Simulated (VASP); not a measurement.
A run of VASP 6.6.1:

Contents of INCAR:

```
PREC     = Accurate       # precision mode
ENCUT    = 520            # plane-wave cutoff, eV
EDIFF    = 1E-7           # SCF threshold, eV
ISMEAR   = 0              # smearing method
SIGMA    = 0.1            # smearing width, eV
LREAL    = F              # projectors in reciprocal space
LASPH    = T              # aspherical terms in the spheres
NELM     = 80             # most SCF steps
ALGO     = Normal         # electronic algorithm
ISIF     = 2              # what is computed and relaxed
LWAVE    = F              # write WAVECAR
LCHARG   = F              # write CHGCAR
GGA      = PE             # functional
NBANDS   = 51             # bands
```

Contents of KPOINTS:

```
regular mesh
0
Gamma
  4 4 4
```

POSCAR

```
Ge5W
1.0
    4.5822478600      0.0000000000      0.0000000000
    0.0000000000      4.5822478600      0.0000000000
    0.0000000000      0.0000000000      5.6230075900
Ge W
5 1
Direct
    0.0000000000      0.0000000000      0.0000000000
    0.3152050100      0.0000000000      0.5000000000
    0.6847949900      0.0000000000      0.5000000000
    0.0000000000      0.3152050100      0.5000000000
    0.0000000000      0.6847949900      0.5000000000
    0.5000000000      0.5000000000      0.5000000000
```

Potentials or basis: VASP PAW PBE potentials, release 64 (Ge_d, W_sv).

Run with:

```console
$ cat potpaw_PBE.64/Ge_d/POTCAR potpaw_PBE.64/W_sv/POTCAR > POTCAR
$ mpirun -np 1 vasp_std > vasp.out
```

Hardware: 1 thread of AMD EPYC 9R45 (Zen 5), with other jobs on the host.

**Question.** Estimate the wall time of this run.

**Answer.** Run time: 71 s on 1 thread of AMD EPYC 9R45 (Zen 5), with other jobs on the host, peak memory 0.23 GiB. Counts: scf iterations 16, k points 18.
